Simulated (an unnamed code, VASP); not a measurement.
**Two plane-wave programs on WS2**

INCAR

```
  PREC = Accurate
  ENCUT = 500
  EDIFF = 1E-6
  ISMEAR = 0
  SIGMA = 0.05
  LREAL = False
  LASPH = True
  NELM = 200
  ALGO = Normal
  ISIF = 2
  LWAVE = False
  LCHARG = True
  ISPIN = 2
  MAGMOM = 2 -2 0 0 0 0
  LORBIT = 11
  LMAXMIX = 4
  GGA = PE
  LELF = True
  LVHAR = True
  NBANDS = 39
  GGA_COMPAT = False
```

The input KPOINTS:

```
regular mesh
0
Gamma
  8 8 2
```

File POSCAR:

```
WS2
1.0
    3.1694215371      0.0000000001      0.0000000000
   -1.5847107686      2.7447995663      0.0000000000
    0.0000000000      0.0000000000     12.5835761080
W S
2 4
Direct
    0.3333333333      0.6666666667      0.2500000000
    0.6666666667      0.3333333333      0.7500000000
    0.3333333333      0.6666666667      0.6249776119
    0.6666666667      0.3333333333      0.1249777138
    0.3333333333      0.6666666667      0.8750223881
    0.6666666667      0.3333333333      0.3750222862
```

Input for the unnamed code:

```yaml
crystal:
  lattice:
    - [3.169421537068, 1.073766973926e-10, -6.654356722431e-30]
    - [-1.584710768627, 2.744799566348, -1.700747411754e-19]
    - [-4.026016542197e-33, -7.719552522658e-19, 12.583576108]
  atoms:
    - { symbol: W, position: [0.3333333333333, 0.6666666666667, 0.25], spin: 2.0 }
    - { symbol: W, position: [0.6666666666667, 0.3333333333333, 0.75], spin: -2.0 }
    - { symbol: S, position: [0.3333333333333, 0.6666666666667, 0.6249776119335] }
    - { symbol: S, position: [0.6666666666667, 0.3333333333333, 0.1249777137542] }
    - { symbol: S, position: [0.3333333333333, 0.6666666666667, 0.8750223880665] }
    - { symbol: S, position: [0.6666666666667, 0.3333333333333, 0.3750222862458] }
basis:
  ecutwfc: 420
  ecutrho_ratio: 4
  xc_grid: 1
kpoints:
  mp_grid: { grid: [8, 8, 2] }
hamiltonian:
  xc: pbe
scf:
  occupations: { method: gaussian, width: 0.05 }
  mixing: { preconditioner: none }
output:
  forces: true
  stress: true
  write_density: true
  write_potential: true
  elf: true
  volumetric_format: npy
magnetization:
  spin_polarized: true
```

Alike in both runs: task single point; functional PBE; k mesh 8 × 8 × 2; occupations gaussian, width 0.05 eV; collinear spin.

```csv
,VASP,unnamed code
version,VASP 6.6.1,unnamed code
potentials or method,"VASP PAW PBE potentials, release 64 (W_sv, S)","scalar-relativistic, plane waves, PAW"
plane-wave cutoff (eV),500,420
valence electrons in the cell,52,52
```

|  | VASP | unnamed code | unnamed code less VASP |
| --- | --- | --- | --- |
| gap on the k mesh at the Fermi level (eV) | 1.24 | 1.23 | -0.015 |
| pressure (GPa) | 2.1 | 2.2 | +0.05 |
| net moment per atom (μB) | 0.00 | 0.00 | 0.000 |

The unnamed code's warnings: seeded moment not kept.

Spin-orbit coupling is off throughout.

Run times:

|  | unnamed code | VASP |
| --- | --- | --- |
| wall time | 17 s | not given |
| run on | 4 threads | 1 core |
| processor | Arm Neoverse V1 | virtual AMD Turin |
| launch command | `dft run input.yaml --threads 4 --pin off --max-ram 8192MiB --backend cpu --events-out ev --progress --plain --runs-dir out` | `mpirun -np 1 vasp_std > vasp.out` |

Each time is that of a single run on a host shared with other jobs, which can slow it. A time includes anything else that the run computed. The unnamed code was a development build. These times show the scale of the cost.
